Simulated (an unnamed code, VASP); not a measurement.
# RuS: VASP beside the unnamed code

```
Ru S
1.0
     0.00000    2.44864    2.44864
     2.44864    0.00000    2.44864
     2.44864    2.44864    0.00000
Ru S
1 1
Direct
  0.48366 0.51634 0.51634
  0.00000 0.00000 0.00000
```

Alike in both runs: task single point; functional r2SCAN; k mesh 12 × 12 × 12; occupations gaussian, width 0.05 eV; no spin polarisation.

|  | VASP | unnamed code |
| --- | --- | --- |
| version | VASP 6.6.1 | unnamed code |
| potentials or method | VASP PAW PBE potentials, release 64 (Ru_pv, S) | scalar-relativistic, plane waves, PAW |
| plane-wave cutoff (eV) | 520 | 500 |
| valence electrons in the cell | 20 | 22 |

```tsv
	VASP	unnamed code	unnamed code less VASP
gap on the k mesh at the Fermi level (eV)	none	none	-
pressure (GPa)	0.4	0.2	-0.19
traceless stress, the component that is largest in VASP (GPa)	1.26	1.25	-0.010
rms of the force components (eV/Å)	0.508	0.501	-0.0073
```

VASP's potentials were made for PBE, not for r2SCAN. Atom by atom the forces differ by 0.007 eV/Å (rms over components). A gap of «none» marks a metal or a gap that the smearing closes. The functional is the same, so the differences come from potentials, cutoffs and numerics. VASP's potentials hold 20 valence electrons a cell and the unnamed code's 22, so a difference there can come from the potentials and not from the codes.

Time and hardware:

|  | VASP | unnamed code |
| --- | --- | --- |
| wall time | not given | 9.9 s |
| run on | 1 core | 2 threads |
| processor | Intel Xeon Platinum 8259CL (Skylake/Cascade Lake) | Arm Neoverse V2 |
| launch command | `mpirun -np 1 vasp_std > vasp.out` | `dft run input.yaml --threads 2 --pin off --max-ram 2662MiB --backend cpu --events-out ev --progress --plain --runs-dir out` |

Each run was timed once on a shared host, so it is rough. A time includes anything else that the run computed. The unnamed code was a development build.
